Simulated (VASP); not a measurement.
**Tl: single point with PBE**

Crystal: Tl.

```
Tl
1.0
     3.46000    0.00000    0.00000
    -1.73000    2.99645    0.00000
     0.00000    0.00000    5.53254
Tl
2
Direct
  0.33333 0.66667 0.75000
  0.66667 0.33333 0.25000
```

```
Program                : VASP 6.6.1
Task                   : single point
Functional             : PBE
Potentials or basis    : VASP PAW PBE potentials, release 64 (Tl_d)
Cutoff                 : 500 eV
k mesh                 : 12 × 12 × 6
Occupations            : tetrahedron
Spin                   : no spin polarisation
Dipole correction      : no
Further INCAR settings : ALGO = Normal; EDIFF = 1e-06; NBANDS = 20
```

```json
{"Pressure": "3.5 GPa", "Band gap on the k mesh": "zero (bands 13 and 14 overlap by 5.76 eV)"}
```

Levels at points of the mesh, in eV from the Fermi level:
```csv
k point,band 11,band 12,band 13,band 14,band 15,band 16
"(0.00, 0.00, 0.00)",-10.08,-5.17,-2.88,7.91,7.91,9.98
"(0.50, 0.00, 0.00)",-5.84,-4.75,-0.76,0.45,1.29,3.74
"(0.00, 0.00, 0.50)",-8.65,-8.65,3.29,3.29,8.88,8.88
"(0.50, 0.00, 0.50)",-4.78,-4.78,-2.32,-2.32,5.49,5.49
```

Wall time 46 s on 1 thread of Intel(R) Xeon(R) Processor (Emerald Rapids), on a shared host, peak memory 0.22 GiB.

Caveat: the cell stands under pressure; spin-orbit coupling is left out, which moves the levels of the heavy elements; tetrahedron occupations give inexact forces and stress in metals.
